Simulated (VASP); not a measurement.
Runs of VASP 6.6.1 on Na. The structure is that of space group P6_3/mmc (No. 194), or close to it. The cells are those of the table. This isn't the form of Na at room conditions, which is bcc.

| cell | gap on the mesh (eV) | pressure (GPa) |
| --- | --- | --- |
| a = 3.593, b = 3.593, c = 11.672 Å, angles 90.0, 90.0, 120.0°, 4 atoms | none | (a) |
| a = 3.799, b = 3.799, c = 12.340 Å, angles 90.0, 90.0, 120.0°, 4 atoms | none | (b) |
| a = 3.847, b = 3.847, c = 12.496 Å, angles 90.0, 90.0, 120.0°, 4 atoms | none | -0.5 |
| a = 3.894, b = 3.894, c = 12.649 Å, angles 90.0, 90.0, 120.0°, 4 atoms | none | -0.7 |
| a = 3.647, b = 3.647, c = 11.846 Å, angles 90.0, 90.0, 120.0°, 4 atoms | none | 0.8 |

Alike in all rows: task single point; level PBE; potentials or basis VASP PAW PBE potentials, release 64 (Na_pv); no spin polarisation; k mesh 11 × 11 × 3; cutoff (eV) 520; smearing fermi-dirac 0.1 eV.

Fill in the values left out.

(a) 1.3; (b) -0.3.

A gap of «none» marks levels without a gap at the run's occupations.

Time and hardware: 5 timed runs behind this (PBE single point; inputs of 4 atoms) took 30 to 43 s of wall time each (median 36 s), on one MPI rank of Intel Xeon 6975P-C (Granite Rapids). Launch command: `mpirun -np 1 vasp_std > vasp.out`. The hosts were shared with other jobs, which can slow a run.
